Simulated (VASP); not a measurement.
Runs of VASP 6.6.1 on AlN. Symmetry: P6_3mc, No. 186, hexagonal system. The conventional cell has a = 3.107 Å, b = 3.107 Å, c = 4.979 Å, α = 90.00°, β = 90.00°, γ = 120.00°. Within 2.5 Å of Al (site symmetry 3m) lie 4 N at 1.89 to 1.90 Å. Within 2.5 Å of N (site symmetry 3m) lie 4 Al at 1.89 to 1.90 Å. 

```tsv
level	k mesh	cutoff (eV)	gap on the mesh (eV)	pressure (GPa)	largest force (eV/Å)
r2SCAN	6 × 6 × 2	660	(a)	(b)	-
PBE	6 × 6 × 2	600	4.24	4.2	0.01
PBE	6 × 6 × 4	600	4.24	4.3	0.01
PBEsol	6 × 6 × 2	600	4.17	0.9	0.01
```

Alike in all rows: task single point; potentials or basis VASP PAW PBE potentials, release 64 (Al, N); no spin polarisation; cell as given; smearing gaussian 0.01 eV.

Question: Estimate the missing entries.

Answer: (a) 4.92; (b) -0.4.

Caveats: some runs use coarse meshes; the PAW data sets were made with another functional, which shifts forces and pressure a little (at least some runs); the cell stands under pressure (at least some runs).

Wall time of the runs with 4 atoms in the input: PBEsol single point, 12 s; PBE single point (2 runs), 12 to 16 s each; r2SCAN single point, 56 s. They ran on one MPI rank of Intel Xeon Platinum 8259CL (Skylake/Cascade Lake). This isn't a like-for-like benchmark. The hosts were shared, so the times are rough.
